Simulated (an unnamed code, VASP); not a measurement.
**One calculation of Bi3BTeO9, two programs**

```
B Bi Te O
1.0
     8.75100    0.00000    0.00000
    -4.37550    7.57859    0.00000
     0.00000    0.00000    5.89810
B Bi Te O
2 6 2 18
Direct
  0.00000 0.00000 0.42488
  0.00000 0.00000 0.92488
  0.29348 0.34915 0.11194
  0.94433 0.29348 0.61194
  0.65085 0.94433 0.11194
  0.70652 0.65085 0.61194
  0.05567 0.70652 0.11194
  0.34915 0.05567 0.61194
  0.66667 0.33333 0.08131
  0.33333 0.66667 0.58131
  0.45862 0.24661 0.27171
  0.21200 0.45862 0.77171
  0.75339 0.21200 0.27171
  0.54138 0.75339 0.77171
  0.78800 0.54138 0.27171
  0.24661 0.78800 0.77171
  0.53810 0.41473 0.88842
  0.12337 0.53810 0.38842
  0.58527 0.12337 0.88842
  0.46190 0.58527 0.38842
  0.87663 0.46190 0.88842
  0.41473 0.87663 0.38842
  0.10467 0.18123 0.43186
  0.92344 0.10467 0.93186
  0.81877 0.92344 0.43186
  0.89533 0.81877 0.93186
  0.07656 0.89533 0.43186
  0.18123 0.07656 0.93186
```

Alike in both runs: functional PBE; k mesh 3 × 3 × 4; occupations fermi-dirac, width 0.02 eV; no spin polarisation.

The unnamed code relaxed the structure, and its values are those at the end. VASP's run is a single point on that final structure, the one shown.

```csv
,VASP,unnamed code
version,VASP 6.6.1,unnamed code
potentials or method,"VASP PAW PBE potentials, release 64 (B, Bi_d, Te, O)","plane-wave PAW, scalar-relativistic"
plane-wave cutoff (eV),520,420
valence electrons in the cell,216,236
```

|  | VASP | unnamed code | unnamed code less VASP |
| --- | --- | --- | --- |
| gap on the k mesh at the Fermi level (eV) | 2.86 | 2.88 | +0.022 |
| pressure (GPa) | 3.3 | 3.2 | -0.05 |
| rms of the force components (eV/Å) | 0.024 | 0.001 | -0.0236 |

VASP's potentials hold 216 valence electrons a cell and the unnamed code's 236, so a difference there can come from the potentials and not from the codes. The unnamed code's warnings: stress scf threshold loose.

Neither program's run includes spin-orbit coupling.

How long it took:

|  | unnamed code | VASP |
| --- | --- | --- |
| wall time | 5.7 min | not given |
| run on | 1 thread | 1 core |
| processor | Arm Neoverse V2 | Intel Xeon 6975P-C (Granite Rapids) |
| launch command | `dft run input.yaml --threads 1 --pin off --max-ram 3072MiB --backend cpu --events-out ev --progress --plain --runs-dir out` | `mpirun -np 1 vasp_std > vasp.out` |

Each run was timed once on a host shared with other jobs, which can slow it. The unnamed code's time covers its whole relaxation, of 8 steps. The unnamed code was a development build. These times show the scale of the cost.
